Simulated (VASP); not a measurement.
# PbSeO in VASP: a series of runs

Aim: see how the results for PbSeO move with the level of theory and the settings. Levels: LDA, PBEsol, PBE, r2SCAN. Tasks: single point.

All numbers are computed with VASP 6.6.1; they aren't measurements. Logs are shortened: lines on timing, memory, paths and dates and some standing lists are left out, and cuts for length are marked.

### Step 1. The cell of the first run

The cell holds a slab with vacuum, 3 atoms: a = 3.586 Å, b = 3.586 Å, c = 29.554 Å, α = 90.00°, β = 90.00°, γ = 120.00°.

### Step 2. Single point, LDA

Contents of INCAR:

```
SYSTEM = PbSeO
PREC = Accurate ; ENCUT = 520
EDIFF = 1E-6 ; ISMEAR = -1
SIGMA = 0.02 ; LREAL = .False.
LASPH = .True. ; NELM = 80
ALGO = Normal ; ISIF = 2
LWAVE = .False. ; LCHARG = .False.
LDIPOL = .True. ; IDIPOL = 3
DIPOL = 0.5 0.5 0.305 ; GGA = CA
NBANDS = 20
```

Contents of KPOINTS:

```
regular mesh
0
Gamma
  12 12 1
  0 0 0
```

Contents of POSCAR:

```
PbSeO
1.0
    3.5856159047      0.0000000000      0.0000000000
   -1.7928079524      3.1052344617      0.0000000000
    0.0000000000      0.0000000000     29.5544452360
Pb O Se
1 1 1
Direct
    0.0000000000      0.0000000000      0.3147048155
    0.3333333333      0.6666666667      0.3455687550
    0.6666666667      0.3333333333      0.2532945842
```

Potentials or basis: VASP PAW LDA potentials, release 64 (Pb_d, O, Se).

On the command line:

```console
> cat potpaw_LDA.64/Pb_d/POTCAR potpaw_LDA.64/O/POTCAR potpaw_LDA.64/Se/POTCAR > POTCAR
> mpirun -np 1 vasp_std > vasp.out
```

OUTCAR:

```text
SYSTEM = PbSeO
   PREC = Accurate
   ENCUT = 520
   EDIFF = 1E-6
   ISMEAR = -1
   LREAL = .False.
   LASPH = .True.
   NELM = 80
   ISIF = 2
   GGA = CA

 ion  position               nearest neighbor table
   1  0.000  0.000  0.315-   2 2.26   2 2.26   2 2.26   3 2.75   3 2.75   3 2.75
   2  0.333  0.667  0.346-   1 2.26   1 2.26   1 2.26
   3  0.667  0.333  0.253-   1 2.75   1 2.75   1 2.75

  LATTYP: Found a hexagonal cell.
 ALAT       =     3.5856159047
 C/A-ratio  =     8.2425017128

  Lattice vectors:

 A1 = (   3.5856159047,   0.0000000000,   0.0000000000)
 A2 = (  -1.7928079524,   3.1052344617,   0.0000000000)
 A3 = (   0.0000000000,   0.0000000000,  29.5544452360)

Analysis of symmetry for initial positions (statically):
=====================================================================
 Subroutine PRICEL returns:
 Original cell was already a primitive cell.

 Routine SETGRP: Setting up the symmetry group for a
 hexagonal supercell.

 Subroutine GETGRP returns: Found  6 space group operations
 (whereof  6 operations were pure point group operations)
 out of a pool of 24 trial point group operations.

The static configuration has the point symmetry C_3v.

Analysis of symmetry for dynamics (positions and initial velocities):
=====================================================================
 Subroutine PRICEL returns:
 Original cell was already a primitive cell.

 Routine SETGRP: Setting up the symmetry group for a
 hexagonal supercell.

 Subroutine GETGRP returns: Found  6 space group operations
 (whereof  6 operations were pure point group operations)
 out of a pool of 24 trial point group operations.

The dynamic configuration has the point symmetry C_3v.

 Subroutine INISYM returns: Found  6 space group operations
 (whereof  6 operations are pure point group operations),
 and found     1 'primitive' translations

----------------------------------------------------------------------------------------

                                     Primitive cell

  volume of cell :     329.0645

  direct lattice vectors                    reciprocal lattice vectors
     3.585615905  0.000000000  0.000000000     0.278892114  0.161018437  0.000000000
    -1.792807952  3.105234462  0.000000000     0.000000000  0.322036874  0.000000000
     0.000000000  0.000000000 29.554445236     0.000000000  0.000000000  0.033835858

  length of vectors
     3.585615905  3.585615905 29.554445236     0.322036874  0.322036874  0.033835858

  position of ions in fractional coordinates (direct lattice)
     0.000000000  0.000000000  0.314704816
     0.333333333  0.666666667  0.345568755
     0.666666667  0.333333333  0.253294584

  ion indices of the primitive-cell ions
   primitive index   ion index
                 1           1
                 2           2
                 3           3

----------------------------------------------------------------------------------------

 KPOINTS: regular mesh

Automatic generation of k-mesh.
 Grid dimensions read from file:
 generate k-points for:   12   12    1

 Generating k-lattice:

  Cartesian coordinates                     Fractional coordinates (reciprocal lattice)
     0.023241010  0.013418203  0.000000000     0.083333333  0.000000000  0.000000000
     0.000000000  0.026836406  0.000000000     0.000000000  0.083333333  0.000000000
     0.000000000  0.000000000  0.033835858     0.000000000  0.000000000  1.000000000

  Length of vectors
     0.026836406  0.026836406  0.033835858

  Shift w.r.t. Gamma in fractional coordinates (k-lattice)
     0.000000000  0.000000000  0.000000000

 Subroutine IBZKPT returns following result:
 ===========================================

 Found     19 irreducible k-points:

 Following reciprocal coordinates:
            Coordinates               Weight
  0.000000  0.000000  0.000000      1.000000
  0.083333  0.000000  0.000000      6.000000
  0.166667  0.000000  0.000000      6.000000
  0.250000  0.000000  0.000000      6.000000
  0.333333  0.000000  0.000000      6.000000
  0.416667  0.000000  0.000000      6.000000
[... 11 lines left out ...]
  0.333333  0.250000  0.000000     12.000000
  0.333333  0.333333  0.000000      2.000000
   k-points           NKPTS =     19   k-points in BZ     NKDIM =     19   number of bands    NBANDS=     20
   number of dos      NEDOS =    301   number of ions     NIONS =      3
   total plane-waves  NPLWV = 175616
   dimension x,y,z NGX =    28 NGY =   28 NGZ =  224
   dimension x,y,z NGXF=    56 NGYF=   56 NGZF=  448
   ions per type =               1   1   1
   NGX,Y,Z   is equivalent  to a cutoff of  12.98, 12.98, 12.60 a.u.
   NGXF,Y,Z  is equivalent  to a cutoff of  25.96, 25.96, 25.20 a.u.
 SYSTEM =  PbSeO
   PREC   = accura    normal or accurate (medium, high low for compatibility)
   ISTART =      0    job   : 0-new  1-cont  2-samecut
   ICHARG =      2    charge: 1-file 2-atom 10-const
   ISPIN  =      1    spin polarized calculation?
[... 91 lines left out ...]
      2     -20.8943      2.00000
      3     -20.8739      2.00000
      4     -20.7509      2.00000
      5     -20.7067      2.00000
      6     -20.4387      2.00000
[... 12 lines left out ...]
     19       2.5431      0.00000
     20       2.8148      0.00000

 k-point     4 :       0.2500    0.0000    0.0000
  band No.  band energies     occupation
      1     -22.5033      2.00000
      2     -20.8495      2.00000
      3     -20.8326      2.00000
      4     -20.7646      2.00000
      5     -20.6933      2.00000
      6     -20.2777      2.00000
[... 12 lines left out ...]
     19       2.9874      0.00000
     20       3.0791      0.00000

 k-point     5 :       0.3333    0.0000    0.0000
  band No.  band energies     occupation
      1     -22.5552      2.00000
      2     -20.8482      2.00000
      3     -20.8116      2.00000
      4     -20.7266      2.00000
      5     -20.6582      2.00000
      6     -20.0687      2.00000
[... 12 lines left out ...]
     19       3.2682      0.00000
     20       3.5723      0.00000

 k-point     6 :       0.4167    0.0000    0.0000
  band No.  band energies     occupation
      1     -22.5993      2.00000
      2     -20.8637      2.00000
      3     -20.8073      2.00000
      4     -20.6852      2.00000
      5     -20.6204      2.00000
      6     -19.8765      2.00000
[... 12 lines left out ...]
     19       3.7499      0.00000
     20       4.3776      0.00000

 k-point     7 :       0.5000    0.0000    0.0000
  band No.  band energies     occupation
      1     -22.6164      2.00000
      2     -20.8702      2.00000
      3     -20.8072      2.00000
      4     -20.6702      2.00000
      5     -20.6049      2.00000
      6     -19.7967      2.00000
[... 12 lines left out ...]
     19       4.3635      0.00000
     20       4.9320      0.00000
[... 162 lines left out ...]
 k-point    15 :       0.3333    0.1667    0.0000
  band No.  band energies     occupation
      1     -22.5890      2.00000
      2     -20.9161      2.00000
      3     -20.8145      2.00000
      4     -20.7102      2.00000
      5     -20.6428      2.00000
      6     -19.6847      2.00000
[... 12 lines left out ...]
     19       4.2051      0.00000
     20       4.6724      0.00000

 k-point    16 :       0.4167    0.1667    0.0000
  band No.  band energies     occupation
      1     -22.6010      2.00000
      2     -20.9191      2.00000
      3     -20.8203      2.00000
      4     -20.6805      2.00000
      5     -20.6551      2.00000
      6     -19.6012      2.00000
[... 12 lines left out ...]
     19       4.7017      0.00000
     20       5.2528      0.00000

 k-point    17 :       0.2500    0.2500    0.0000
  band No.  band energies     occupation
      1     -22.5795      2.00000
      2     -20.9481      2.00000
      3     -20.7827      2.00000
      4     -20.7455      2.00000
      5     -20.6465      2.00000
      6     -19.6522      2.00000
[... 12 lines left out ...]
     19       4.5320      0.00000
     20       4.6870      0.00000

 k-point    18 :       0.3333    0.2500    0.0000
  band No.  band energies     occupation
      1     -22.5916      2.00000
      2     -20.9715      2.00000
      3     -20.7808      2.00000
      4     -20.7121      2.00000
      5     -20.6697      2.00000
      6     -19.4987      2.00000
[... 12 lines left out ...]
     19       4.9741      0.00000
     20       5.2508      0.00000

 k-point    19 :       0.3333    0.3333    0.0000
  band No.  band energies     occupation
      1     -22.5915      2.00000
      2     -20.9937      2.00000
      3     -20.7548      2.00000
      4     -20.7115      2.00000
      5     -20.6948      2.00000
      6     -19.4270      2.00000
[... 12 lines left out ...]
     19       5.1631      0.00000
     20       5.4155      0.00000

------------------------ aborting loop because EDIFF is reached ----------------------------------------

 vacuum level on the upper side and lower side of the slab       (xc-potential included)         0.199        -0.213

  FORCE on cell =-STRESS in cart. coord.  units (eV):
  Direction    XX          YY          ZZ          XY          YZ          ZX
  --------------------------------------------------------------------------------------
  -------------------------------------------------------------------------------------
  Total        0.1011298      0.1011298      0.0055002     -0.0000000      0.0000000      0.0000000
  in kB        0.4923897      0.4923897      0.0267798     -0.0000000      0.0000000      0.0000000
  external PRESSURE =       0.3371864 kB  Pullay stress =       0.0000000 kB

 VOLUME and BASIS-vectors are now :
 -----------------------------------------------------------------------------
  energy-cutoff  :      520.00
  volume of cell :      329.06
      direct lattice vectors                 reciprocal lattice vectors
     3.585615905  0.000000000  0.000000000     0.278892114  0.161018437  0.000000000
    -1.792807952  3.105234462  0.000000000     0.000000000  0.322036874  0.000000000
     0.000000000  0.000000000 29.554445236     0.000000000  0.000000000  0.033835858

 POSITION                                       TOTAL-FORCE (eV/Angst)
 -----------------------------------------------------------------------------------
      0.00000      0.00000      9.30093        -0.000000      0.000000     -0.023766
     -0.00000      2.07016     10.21309         0.000000      0.000000      0.031061
      1.79281      1.03508      7.48598         0.000000     -0.000000     -0.007296
 -----------------------------------------------------------------------------------
    total drift:                               -0.000000     -0.000000     -0.000454

  FREE ENERGIE OF THE ION-ELECTRON SYSTEM (eV)
  ---------------------------------------------------
  free  energy   TOTEN  =       -14.5520953896 eV

  energy  without entropy=      -14.5504136065  energy(sigma->0) =      -14.55125450

 vacuum level on the upper side and lower side of the slab         2.179         1.759
```

It took 2 min on 1 thread of Intel Xeon 6975P-C (Granite Rapids), shared host; peak memory 0.42 GiB.

Results:

* Free energy: -14.5521 eV
* Largest force: 0.031 eV/Å
* Band gap on the k mesh: zero (bands 13 and 14 overlap by 0.39 eV)

Forces on the atoms (eV/Å):
```
Pb   0.000  0.000 -0.024
O    0.000  0.000  0.031
Se   0.000  0.000 -0.007
```

Caveat: spin-orbit coupling is left out, which moves the levels of the heavy elements.

### Step 3. Single point, PBEsol

This run uses another cell than the first one.

Contents of INCAR:

```
SYSTEM = PbSeO
ALGO = Normal ; DIPOL = 0.5 0.5 0.305
EDIFF = 1E-6 ; ENCUT = 520
GGA = PS ; IDIPOL = 3
ISIF = 2 ; ISMEAR = -1
LASPH = .TRUE. ; LCHARG = .TRUE.
LDIPOL = .TRUE. ; LELF = .TRUE.
LREAL = .FALSE. ; LVACPOTAV = .TRUE.
LVHAR = .TRUE. ; LWAVE = .FALSE.
NBANDS = 20 ; NELM = 80
PREC = Accurate ; SIGMA = 0.02
```

Contents of KPOINTS:

```
k-points
0
G
  12 12 1
  0 0 0
```

Contents of POSCAR:

```
PbSeO
1.0
    3.6238334866      0.0000000000      0.0000000000
   -1.8119167433      3.1383318584      0.0000000000
    0.0000000000      0.0000000000     29.5544452360
Pb O Se
1 1 1
Direct
    0.0000000000      0.0000000000      0.3144646010
    0.3333333333      0.6666666667      0.3459485437
    0.6666666667      0.3333333333      0.2531550100
```

Potentials or basis: VASP PAW PBE potentials, release 64 (Pb_d, O, Se).

On the command line:

```console
> cat potpaw_PBE.64/Pb_d/POTCAR potpaw_PBE.64/O/POTCAR potpaw_PBE.64/Se/POTCAR > POTCAR
> mpirun -np 1 vasp_std > vasp.out
```

Run time: 2.4 min. Hardware: 1 thread of Intel Xeon 6975P-C (Granite Rapids), shared host; peak memory 0.52 GiB.

The run converged. Its results:

| Item | Value |
| --- | --- |
| Free energy | -13.6171 eV |
| Largest force | 0.021 eV/Å |
| Band gap on the k mesh | zero (bands 13 and 14 overlap by 0.32 eV) |

Forces on the atoms (eV/Å):
```
Pb   0.000  0.000  0.000
O    0.000  0.000  0.021
Se   0.000  0.000 -0.021
```

Levels at points of the mesh, in eV from the Fermi level:
```csv
k point,band 11,band 12,band 13,band 14,band 15,band 16
"(0.00, 0.00, 0.00)",-1.93,-0.65,0.26,0.26,3.69,5.29
"(0.50, 0.00, 0.00)",-2.73,-1.41,-0.58,-0.06,4.02,5.34
```

Caveat: the PAW data sets were made with another functional, which shifts forces and pressure a little; spin-orbit coupling is left out, which moves the levels of the heavy elements.

### Step 4. Single point, PBE

This run uses another cell than the first one.

Contents of INCAR:

```
  PREC = Accurate
  ENCUT = 520
  EDIFF = 1E-6
  ISMEAR = -1
  SIGMA = 0.02
  LREAL = F
  LASPH = T
  NELM = 100
  ALGO = Normal
  ISIF = 2
  LWAVE = F
  LCHARG = T
  LDIPOL = T
  IDIPOL = 3
  DIPOL = 0.5 0.5 0.305
  GGA = PE
  LELF = T
  LVHAR = T
  LVACPOTAV = T
  NBANDS = 20
```

Contents of KPOINTS:

```
Automatic mesh
0
Gamma
  12 12 1
```

Contents of POSCAR:

```
PbSeO
1.0
    3.6904491342      0.0000000000      0.0000000000
   -1.8452245671      3.1960227016      0.0000000000
    0.0000000000      0.0000000000     29.5544452360
Pb O Se
1 1 1
Direct
    0.0000000000      0.0000000000      0.3145721889
    0.3333333333      0.6666666667      0.3461090427
    0.6666666667      0.3333333333      0.2528869231
```

On the command line:

```console
> cat potpaw_PBE.64/Pb_d/POTCAR potpaw_PBE.64/O/POTCAR potpaw_PBE.64/Se/POTCAR > POTCAR
> mpirun -np 1 vasp_std > vasp.out
```

Wall time 2.5 min (1 thread of Intel Xeon 6975P-C (Granite Rapids), shared host); peak memory 0.52 GiB.

The run converged. Its results:

| Property | Result |
| --- | --- |
| Free energy | -12.5966 eV |
| Largest force | 0.017 eV/Å |
| Band gap on the k mesh | zero (bands 13 and 14 overlap by 0.24 eV) |

Forces on the atoms (eV/Å):
```
Pb   0.000  0.000  0.002
O    0.000  0.000  0.015
Se   0.000  0.000 -0.017
```

Levels at points of the mesh, in eV from the Fermi level:
```csv
k point,band 10,band 11,band 12,band 13,band 14,band 15,band 16,band 17
"(0.00, 0.00, 0.00)",-2.58,-1.72,-0.59,0.22,0.22,3.65,5.31,5.73
"(0.50, 0.00, 0.00)",-3.46,-2.47,-1.26,-0.53,-0.03,4.09,5.34,6.70
```

Caveat: spin-orbit coupling is left out, which moves the levels of the heavy elements.

### Step 5. Single point, r2SCAN

This run uses another cell than the first one.

Contents of POSCAR:

```
PbSeO
1.0
    3.6665733211      0.0000000000      0.0000000000
   -1.8332866606      3.1753456410      0.0000000000
    0.0000000000      0.0000000000     29.5544452360
Pb O Se
1 1 1
Direct
    0.0000000000      0.0000000000      0.3142679095
    0.3333333333      0.6666666667      0.3448289369
    0.6666666667      0.3333333333      0.2544713083
```

Contents of INCAR.step1:

```
  PREC = Accurate
  ENCUT = 520
  ISMEAR = -1
  SIGMA = 0.02
  LREAL = F
  LASPH = T
  NELM = 100
  LDIPOL = T
  IDIPOL = 3
  DIPOL = 0.5 0.5 0.305
  NBANDS = 20
  GGA = PE
  ALGO = Normal
  EDIFF = 1E-4
  LWAVE = T
  LCHARG = F
```

Contents of INCAR.step2:

```
  PREC = Accurate
  ENCUT = 520
  EDIFF = 1E-6
  ISMEAR = -1
  SIGMA = 0.02
  LREAL = F
  LASPH = T
  NELM = 100
  ALGO = Normal
  ISIF = 2
  LWAVE = F
  LCHARG = T
  LDIPOL = T
  IDIPOL = 3
  DIPOL = 0.5 0.5 0.305
  METAGGA = R2SCAN
  LMIXTAU = T
  LELF = T
  LVHAR = T
  LVACPOTAV = T
  NBANDS = 20
  ISTART = 1
```

Contents of KPOINTS:

```
regular mesh
0
Gamma
  12 12 1
```

On the command line:

```console
> cat potpaw_PBE.64/Pb_d/POTCAR potpaw_PBE.64/O/POTCAR potpaw_PBE.64/Se/POTCAR > POTCAR
> cp INCAR.step1 INCAR
> mpirun -np 1 vasp_std > vasp.out
> cp INCAR.step2 INCAR
> mpirun -np 1 vasp_std > vasp.out
```

It took 7 min on 1 thread of Intel Xeon 6975P-C (Granite Rapids), shared host; peak memory 0.56 GiB.

The run converged. Its results:

```
Free energy                     : -77.2757 eV
Largest force                   : 0.055 eV/Å
Band gap on the k mesh          : zero (bands 13 and 14 overlap by 0.07 eV)
Work function of the upper face : 6.06 eV
Work function of the lower face : 5.79 eV
```

Forces in eV/Å, atoms in the order of the input:
```
Pb   0.000  0.000 -0.031
O    0.000  0.000  0.055
Se   0.000  0.000 -0.025
```

Levels at points of the mesh, in eV from the Fermi level:
```tsv
k point	band 10	band 11	band 12	band 13	band 14	band 15	band 16	band 17
(0.00, 0.00, 0.00)	-2.89	-2.05	-0.46	0.10	0.10	4.15	5.76	6.00
(0.50, 0.00, 0.00)	-3.85	-2.72	-1.45	-0.66	0.15	4.58	5.88	7.25
```

Caveat: the PAW data sets were made with another functional, which shifts forces and pressure a little; spin-orbit coupling is left out, which moves the levels of the heavy elements.

### Step 6. Summary

```tsv
level	potentials or basis	cell	gap on the mesh (eV)	largest force (eV/Å)
LDA	VASP PAW LDA potentials, release 64 (Pb_d, O, Se)	a = 3.586, b = 3.586, c = 29.554 Å, angles 90.0, 90.0, 120.0°, 3 atoms, atomic positions A	none	0.03
PBEsol	VASP PAW PBE potentials, release 64 (Pb_d, O, Se)	a = 3.624, b = 3.624, c = 29.554 Å, angles 90.0, 90.0, 120.0°, 3 atoms, atomic positions B	none	0.02
PBE	VASP PAW PBE potentials, release 64 (Pb_d, O, Se)	a = 3.690, b = 3.690, c = 29.554 Å, angles 90.0, 90.0, 120.0°, 3 atoms, atomic positions C	none	0.02
r2SCAN	VASP PAW PBE potentials, release 64 (Pb_d, O, Se)	a = 3.667, b = 3.667, c = 29.554 Å, angles 90.0, 90.0, 120.0°, 3 atoms, atomic positions D	none	0.06
```

Alike in all rows: task single point; no spin polarisation; k mesh 12 × 12 × 1; cutoff (eV) 520; smearing fermi-dirac 0.02 eV.

Caveats: spin-orbit coupling is left out, which moves the levels of the heavy elements; the PAW data sets were made with another functional, which shifts forces and pressure a little (at least some runs).

Absolute energies hang on the potentials; compare differences alone.
